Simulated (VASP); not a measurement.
# HfS2 in VASP: single point with PBE+D3(BJ)

Aim: the single point of HfS2 with PBE+D3(BJ).

All numbers are computed with VASP 6.6.1; they aren't measurements. Logs are shortened: lines on timing, memory, paths and dates and some standing lists are left out, and cuts for length are marked.

### Step 1. The cell of the first run

The cell holds a slab with vacuum, 3 atoms: a = 3.620 Å, b = 3.620 Å, c = 20.859 Å, α = 90.00°, β = 90.00°, γ = 120.00°.

### Step 2. Single point, PBE+D3(BJ)

File INCAR:

```
PREC     = Accurate       # precision mode
ENCUT    = 400            # plane-wave cutoff, eV
EDIFF    = 1E-6           # SCF threshold, eV
ISMEAR   = 0              # smearing method
SIGMA    = 0.05           # smearing width, eV
LREAL    = False          # projectors in reciprocal space
LASPH    = True           # aspherical terms in the spheres
NELM     = 120            # most SCF steps
ALGO     = Normal         # electronic algorithm
ISIF     = 2              # what is computed and relaxed
LWAVE    = False          # write WAVECAR
LCHARG   = False          # write CHGCAR
LDIPOL   = True         
IDIPOL   = 3            
DIPOL    = 0.5 0.5 0.500
GGA      = PE             # functional
IVDW     = 12             # dispersion correction
NBANDS   = 18             # bands
GGA_COMPAT= False        
NELMDL   = -8
```

File KPOINTS:

```
Automatic mesh
0
Gamma
  12 12 1
```

File POSCAR:

```
HfS2
1.0
    3.6203487725      0.0000000000      0.0000000000
   -1.8101743863      3.1353140076      0.0000000000
    0.0000000000      0.0000000000     20.8588061882
S Hf
2 1
Direct
    0.6666666667      0.3333333333      0.4302459268
    0.3333333333      0.6666666667      0.5697540659
    0.0000000000      0.0000000000      0.5000000073
```

Potentials or basis: VASP PAW PBE potentials, release 64 (S, Hf_pv).

Command:

```console
$ cat potpaw_PBE.64/S/POTCAR potpaw_PBE.64/Hf_pv/POTCAR > POTCAR
$ mpirun -np 1 vasp_std > vasp.out
```

OUTCAR:

```text
PREC = Accurate
   ENCUT = 400
   EDIFF = 1E-6
   ISMEAR = 0
   LREAL = False
   LASPH = True
   NELM = 120
   ISIF = 2
   GGA = PE
   IVDW = 12
   NELMDL = -8
 IVDW          = 12

 ion  position               nearest neighbor table
   1  0.667  0.333  0.430-   3 2.55   3 2.55   3 2.55
   2  0.333  0.667  0.570-   3 2.55   3 2.55   3 2.55
   3  0.000  0.000  0.500-   2 2.55   2 2.55   2 2.55   1 2.55   1 2.55   1 2.55

  LATTYP: Found a hexagonal cell.
 ALAT       =     3.6203487725
 C/A-ratio  =     5.7615460551

  Lattice vectors:

 A1 = (   3.6203487725,   0.0000000000,   0.0000000000)
 A2 = (  -1.8101743863,   3.1353140076,   0.0000000000)
 A3 = (   0.0000000000,   0.0000000000,  20.8588061882)

Analysis of symmetry for initial positions (statically):
=====================================================================
 Subroutine PRICEL returns:
 Original cell was already a primitive cell.

 Routine SETGRP: Setting up the symmetry group for a
 hexagonal supercell.

 Subroutine GETGRP returns: Found 12 space group operations
 (whereof 12 operations were pure point group operations)
 out of a pool of 24 trial point group operations.

The static configuration has the point symmetry D_3d.

Analysis of symmetry for dynamics (positions and initial velocities):
=====================================================================
 Subroutine PRICEL returns:
 Original cell was already a primitive cell.

 Routine SETGRP: Setting up the symmetry group for a
 hexagonal supercell.

 Subroutine GETGRP returns: Found 12 space group operations
 (whereof 12 operations were pure point group operations)
 out of a pool of 24 trial point group operations.

The dynamic configuration has the point symmetry D_3d.

 Subroutine INISYM returns: Found 12 space group operations
 (whereof 12 operations are pure point group operations),
 and found     1 'primitive' translations

----------------------------------------------------------------------------------------

                                     Primitive cell

  volume of cell :     236.7669

  direct lattice vectors                    reciprocal lattice vectors
     3.620348772  0.000000000  0.000000000     0.276216482  0.159473660  0.000000000
    -1.810174386  3.135314008  0.000000000     0.000000000  0.318947320  0.000000000
     0.000000000  0.000000000 20.858806188     0.000000000  0.000000000  0.047941382

  length of vectors
     3.620348772  3.620348773 20.858806188     0.318947320  0.318947320  0.047941382

  position of ions in fractional coordinates (direct lattice)
     0.666666667  0.333333333  0.430245927
     0.333333333  0.666666667  0.569754066
     0.000000000  0.000000000  0.500000007

  ion indices of the primitive-cell ions
   primitive index   ion index
                 1           1
                 2           2
                 3           3

----------------------------------------------------------------------------------------

 KPOINTS: Automatic mesh

Automatic generation of k-mesh.
 Grid dimensions read from file:
 generate k-points for:   12   12    1

 Generating k-lattice:

  Cartesian coordinates                     Fractional coordinates (reciprocal lattice)
     0.023018040  0.013289472  0.000000000     0.083333333 -0.000000000  0.000000000
     0.000000000  0.026578943  0.000000000     0.000000000  0.083333333  0.000000000
     0.000000000  0.000000000  0.047941382     0.000000000  0.000000000  1.000000000

  Length of vectors
     0.026578943  0.026578943  0.047941382

  Shift w.r.t. Gamma in fractional coordinates (k-lattice)
     0.000000000  0.000000000  0.000000000

 Subroutine IBZKPT returns following result:
 ===========================================

 Found     19 irreducible k-points:

 Following reciprocal coordinates:
            Coordinates               Weight
  0.000000  0.000000  0.000000      1.000000
  0.083333  0.000000  0.000000      6.000000
  0.166667  0.000000  0.000000      6.000000
  0.250000  0.000000  0.000000      6.000000
  0.333333  0.000000  0.000000      6.000000
  0.416667  0.000000  0.000000      6.000000
[... 11 lines left out ...]
  0.333333  0.250000  0.000000     12.000000
  0.333333  0.333333  0.000000      2.000000
   k-points           NKPTS =     19   k-points in BZ     NKDIM =     19   number of bands    NBANDS=     18
   number of dos      NEDOS =    301   number of ions     NIONS =      3
   total plane-waves  NPLWV =  80640
   dimension x,y,z NGX =    24 NGY =   24 NGZ =  140
   dimension x,y,z NGXF=    48 NGYF=   48 NGZF=  280
   ions per type =               2   1
   NGX,Y,Z   is equivalent  to a cutoff of  11.02, 11.02, 11.16 a.u.
   NGXF,Y,Z  is equivalent  to a cutoff of  22.04, 22.04, 22.32 a.u.
 SYSTEM =  unknown system
   PREC   = accura    normal or accurate (medium, high low for compatibility)
   ISTART =      0    job   : 0-new  1-cont  2-samecut
   ICHARG =      2    charge: 1-file 2-atom 10-const
   ISPIN  =      1    spin polarized calculation?
   LNONCOLLINEAR =      F non collinear calculations
   LSORBIT =      F    spin-orbit coupling
   LASPH  =      T    aspherical Exc in radial PAW
   ENCUT  =  400.0 eV  29.40 Ry    5.42 a.u.   5.90  5.90 34.02*2*pi/ulx,y,z
   NELM   =    120;   NELMIN=  2; NELMDL= -8     # of ELM steps
   EDIFF  = 0.1E-05   stopping-criterion for ELM
   LREAL  =      F    real-space projection
   EDIFFG = 0.1E-04   stopping-criterion for IOM
   NSW    =      0    number of steps for IOM
   IBRION =     -1    ionic relax: 0-MD 1-quasi-New 2-CG
   NFREE  =      0    steps in history (QN), initial steepest desc. (CG)
   ISIF   =      2    stress and relaxation
   ISYM   =      2    0-nonsym 1-usesym 2-fastsym
   POTIM  = 0.5000    time-step for ionic-motion
   TEBEG  =    0.0;   TEEND  =   0.0 temperature during run
   PSTRESS=    0.0 pullay stress
   NELECT =      22.0000    total number of electrons
   NUPDOWN=      -1.0000    fix difference up-down
   EMIN   =  10.00;   EMAX   =-10.00  energy-range for DOS
   EFERMI =   0.00;   METHOD = LEGACY
   ISMEAR =     0;   SIGMA  =   0.05  broadening in eV -4-tet -1-fermi 0-gaus
   EFERMI_NEDOS =   21; number of points for ismear=-14 and -15
   IALGO  =     38    algorithm
   IMIX   =      4    mixing-type and parameters
     AMIX     =   0.40;   BMIX     =  1.00
     AMIX_MAG =   1.60;   BMIX_MAG =  1.00
  volume/ion in A,a.u.               =      78.92       532.59
  Fermi-wavevector in a.u.,A,eV,Ry     =   0.741496  1.401224  7.480703  0.549816
  Thomas-Fermi vector in A             =   1.836150
   LORBIT       =      0    0 simple, 1 ext, 2 COOP (PROOUT), +10 PAW based schemes
   GGA     = PE    functional components
   LHFCALC =     F    Hartree Fock is set to
   AEXX    =    0.0000 exact exchange contribution
   IVDW    =    12    specifies the selected vdW correction
   LEPSILON=     F    determine dielectric tensor
   LRPA    =     F    only Hartree local field effects (RPA)
 non-spin polarized calculation
 Gauss-broadening in eV      SIGMA  =   0.05
  energy-cutoff  :      400.00
  volume of cell :      236.77
 maximum number of plane-waves:      4326
 NGX is ok and might be reduce to    24

 number of electron      21.9999998 magnetization

 dipolmoment           0.000000      0.000000     -0.000000 electrons x Angstroem

 Free energy of the ion-electron system (eV)
  ---------------------------------------------------
  ext. energy  EPLUGINS =         0.00000000
  ---------------------------------------------------
  free energy    TOTEN  =       -22.91976911 eV

  energy without entropy =      -22.91976911  energy(sigma->0) =      -22.91976911

 E-fermi :  -3.3189     XC(G=0):  -3.1874

 val. band max:       -3.6546697100   @ k =   0.0000   0.0000   0.0000
 cond. band min:      -2.4228921513   @ k =   0.5000   0.0000   0.0000
 fundamental gap:      1.2317775586
 Fermi energy:        -3.3189188817

 k-point     1 :       0.0000    0.0000    0.0000
  band No.  band energies     occupation
      1     -34.3095      2.00000
      2     -34.1978      2.00000
      3     -34.1978      2.00000
      4     -16.4960      2.00000
      5     -15.1106      2.00000
      6      -7.7601      2.00000
[... 10 lines left out ...]
     17       2.0587      0.00000
     18       2.3223      0.00000

 k-point     2 :       0.0833    0.0000    0.0000
  band No.  band energies     occupation
      1     -34.3069      2.00000
      2     -34.2112      2.00000
      3     -34.2008      2.00000
      4     -16.4152      2.00000
      5     -15.1151      2.00000
      6      -7.6702      2.00000
[... 10 lines left out ...]
     17       2.0164      0.00000
     18       2.4930      0.00000

 k-point     3 :       0.1667    0.0000    0.0000
  band No.  band energies     occupation
      1     -34.2999      2.00000
      2     -34.2475      2.00000
      3     -34.2090      2.00000
      4     -16.1880      2.00000
      5     -15.1264      2.00000
      6      -7.4291      2.00000
[... 10 lines left out ...]
     17       2.4832      0.00000
     18       2.9037      0.00000

 k-point     4 :       0.2500    0.0000    0.0000
  band No.  band energies     occupation
      1     -34.2980      2.00000
      2     -34.2889      2.00000
      3     -34.2202      2.00000
      4     -15.8637      2.00000
      5     -15.1339      2.00000
      6      -7.2708      2.00000
[... 10 lines left out ...]
     17       3.1048      0.00000
     18       3.4146      0.00000

 k-point     5 :       0.3333    0.0000    0.0000
  band No.  band energies     occupation
      1     -34.3455      2.00000
      2     -34.2802      2.00000
      3     -34.2313      2.00000
      4     -15.5477      2.00000
      5     -15.0989      2.00000
      6      -7.6714      2.00000
[... 10 lines left out ...]
     17       3.0452      0.00000
     18       3.9305      0.00000

 k-point     6 :       0.4167    0.0000    0.0000
  band No.  band energies     occupation
      1     -34.3807      2.00000
      2     -34.2731      2.00000
      3     -34.2395      2.00000
      4     -15.3954      2.00000
      5     -14.9629      2.00000
      6      -8.1963      2.00000
[... 202 lines left out ...]
 k-point    16 :       0.4167    0.1667    0.0000
  band No.  band energies     occupation
      1     -34.3766      2.00000
      2     -34.2736      2.00000
      3     -34.2684      2.00000
      4     -15.2407      2.00000
      5     -14.9222      2.00000
      6      -8.0834      2.00000
[... 10 lines left out ...]
     17       3.7765      0.00000
     18       3.9690      0.00000

 k-point    17 :       0.2500    0.2500    0.0000
  band No.  band energies     occupation
      1     -34.3560      2.00000
      2     -34.2816      2.00000
      3     -34.2699      2.00000
      4     -15.1458      2.00000
      5     -15.1218      2.00000
      6      -7.6274      2.00000
[... 10 lines left out ...]
     17       4.2144      0.00000
     18       4.4313      0.00000

 k-point    18 :       0.3333    0.2500    0.0000
  band No.  band energies     occupation
      1     -34.3575      2.00000
      2     -34.3009      2.00000
      3     -34.2672      2.00000
      4     -15.1227      2.00000
      5     -14.9937      2.00000
      6      -7.7076      2.00000
[... 10 lines left out ...]
     17       4.2033      0.00000
     18       4.6499      0.00000

 k-point    19 :       0.3333    0.3333    0.0000
  band No.  band energies     occupation
      1     -34.3332      2.00000
      2     -34.3332      2.00000
      3     -34.2661      2.00000
      4     -15.0315      2.00000
      5     -15.0315      2.00000
      6      -7.3887      2.00000
[... 10 lines left out ...]
     17       4.2938      0.00000
     18       5.5022      0.00000

------------------------ aborting loop because EDIFF is reached ----------------------------------------

 vacuum level on the upper side and lower side of the slab       (xc-potential included)        -0.183        -0.183

 Edisp (eV)   -0.68517

 E8    (eV) :    -0.3143

  FORCE on cell =-STRESS in cart. coord.  units (eV):
  Direction    XX          YY          ZZ          XY          YZ          ZX
  --------------------------------------------------------------------------------------
  -------------------------------------------------------------------------------------
  Total      -0.31571    -0.31571    -0.23145     0.00000     0.00000     0.00000
  in kB      -2.13636    -2.13636    -1.56617     0.00000     0.00000     0.00000
  external pressure =       -1.95 kB  Pullay stress =        0.00 kB

 VOLUME and BASIS-vectors are now :
 -----------------------------------------------------------------------------
  energy-cutoff  :      400.00
  volume of cell :      236.77
      direct lattice vectors                 reciprocal lattice vectors
     3.620348772  0.000000000  0.000000000     0.276216482  0.159473660  0.000000000
    -1.810174386  3.135314008  0.000000000     0.000000000  0.318947320  0.000000000
     0.000000000  0.000000000 20.858806188     0.000000000  0.000000000  0.047941382

 POSITION                                       TOTAL-FORCE (eV/Angst)
 -----------------------------------------------------------------------------------
      1.81017      1.04510      8.97442         0.000000      0.000000      0.069297
     -0.00000      2.09021     11.88439         0.000000     -0.000000     -0.069297
      0.00000      0.00000     10.42940        -0.000000      0.000000      0.000000
 -----------------------------------------------------------------------------------
    total drift:                               -0.000000      0.000000      0.000008

  FREE ENERGIE OF THE ION-ELECTRON SYSTEM (eV)
  ---------------------------------------------------
  free  energy   TOTEN  =       -23.6049409532 eV

  energy  without entropy=      -23.6049409532  energy(sigma->0) =      -23.60494095

 vacuum level on the upper side and lower side of the slab         2.572         2.572
```

Wall time 68 s (1 thread of Intel Xeon (Emerald Rapids), shared host); peak memory 0.27 GiB.

Results:

- Free energy: -23.6049 eV
- Largest force: 0.069 eV/Å
- Band gap on the k mesh: 1.23 eV (least direct gap 2.08 eV)
- Dispersion energy per atom: -0.228 eV

Forces on the atoms (eV/Å):
```
S    0.000  0.000  0.069
S    0.000  0.000 -0.069
Hf   0.000  0.000  0.000
```

Caveat: spin-orbit coupling is left out, which moves the levels of the heavy elements.
